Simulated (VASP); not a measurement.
# Sb: single point with PBEsol

The system is Sb.

```xyz
2
Lattice="5.5106 0.0000 0.0000 -2.7553 4.7723 0.0000 0.0000 0.0000 8.9439" Properties=species:S:1:pos:R:3 pbc="T T T"
Sb    0.0000    3.1816    2.2360
Sb    2.7553    1.5908    6.7080
```

This cell differs from its parent crystal: N replaced by Sb, lengths x 1.575, strained.

```
Program                : VASP 6.6.1
Task                   : single point
Functional             : PBEsol
Potentials or basis    : VASP PAW PBE potentials, release 64 (Sb)
Cutoff                 : 520 eV
k mesh                 : 9 × 9 × 6
Occupations            : gaussian, width 0.1 eV
Spin                   : no spin polarisation
Dipole correction      : no
Further INCAR settings : ALGO = Normal; EDIFF = 1e-06; NBANDS = 12
```

* Pressure: -2.1 GPa
* Band gap on the k mesh: zero (bands 5 and 6 overlap by 0.59 eV)

Levels at points of the mesh, in eV from the Fermi level:
| k point | band 1 | band 2 | band 3 | band 4 | band 5 | band 6 | band 7 | band 8 | band 9 | band 10 |
| --- | --- | --- | --- | --- | --- | --- | --- | --- | --- | --- |
| (0.00, 0.00, 0.00) | -8.28 | -8.18 | -0.68 | 0.26 | 0.26 | 0.39 | 0.39 | 0.40 | 3.39 | 4.67 |
| (0.00, 0.00, 0.50) | -8.23 | -8.23 | -0.23 | -0.23 | 0.32 | 0.32 | 0.32 | 0.32 | 4.28 | 4.28 |

It took 84 s on 1 thread of Intel(R) Xeon(R) Platinum 8488C (Sapphire Rapids), on a shared host, peak memory 0.39 GiB.

Caveat: the cell differs from its parent crystal (N replaced by Sb, lengths x 1.575, strained); the nearest neighbours stand farther apart than a usual bond; the PAW data sets were made with another functional, which shifts forces and pressure a little; spin-orbit coupling is left out, which moves the levels of the heavy elements.
